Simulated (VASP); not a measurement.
Input of a VASP 6.6.1 run:

INCAR

```
SYSTEM = FeGe
  PREC = Accurate
  ENCUT = 690
  EDIFF = 1E-6
  ISMEAR = 0
  SIGMA = 0.0321
  LREAL = .False.
  LASPH = .True.
  NELM = 200
  ALGO = Normal
  ISIF = 2
  LWAVE = .False.
  LCHARG = .False.
  LMAXMIX = 4
  LDAU = .True.
  LDAUTYPE = 2
  LDAUL = -1 2
  LDAUU = 0 8
  LDAUJ = 0 0
  LDAUPRINT = 1
  GGA = PE
  NBANDS = 70
  GGA_COMPAT = .False.
```

KPOINTS

```
regular mesh
0
Gamma
  4 4 4
  0 0 0
```

Contents of POSCAR:

```
FeGe
1.0
    4.6634920000      0.0000000000      0.0000000000
    0.0000000000      4.6634920000      0.0000000000
    0.0000000000      0.0000000000      4.6634920000
Ge Fe
4 4
Direct
    0.8420000000      0.8420000000      0.8420000000
    0.6580000000      0.1580000000      0.3420000000
    0.3420000000      0.6580000000      0.1580000000
    0.1580000000      0.3420000000      0.6580000000
    0.1350000000      0.1350000000      0.1350000000
    0.3650000000      0.8650000000      0.6350000000
    0.6350000000      0.3650000000      0.8650000000
    0.8650000000      0.6350000000      0.3650000000
```

Potentials or basis: VASP PAW PBE potentials, release 64 (Ge_d, Fe_sv).

Command:

```sh
$ cat potpaw_PBE.64/Ge_d/POTCAR potpaw_PBE.64/Fe_sv/POTCAR > POTCAR
$ mpirun -np 1 vasp_std > vasp.out
```

What does it give for the largest force?

0.964 eV/Å.

Estimate the band gap on the k mesh.

1.28 eV (least direct gap 1.47 eV).

Estimate the pressure.

7.5 GPa.

Eigenvalues of the final occupation matrices:
```tsv
site	spin	trace	eigenvalues
site 5 d	1	2.87	0.26 0.26 0.78 0.79 0.79
site 5 d	2	2.87	0.26 0.26 0.78 0.79 0.79
site 6 d	1	2.87	0.26 0.26 0.78 0.79 0.79
site 6 d	2	2.87	0.26 0.26 0.78 0.79 0.79
site 7 d	1	2.87	0.26 0.26 0.78 0.79 0.79
site 7 d	2	2.87	0.26 0.26 0.78 0.79 0.79
site 8 d	1	2.87	0.26 0.26 0.78 0.79 0.79
site 8 d	2	2.87	0.26 0.26 0.78 0.79 0.79
```

Caveat: the cell stands under pressure; the U is typed as a test and isn't derived for this compound. A k mesh can miss the band edges.

Timing: the PBE+U single point behind this (8 atoms in its input) took 3.7 min of wall time on one MPI rank of AMD EPYC 7R13 (Zen 3). The host was shared, so the time is rough.
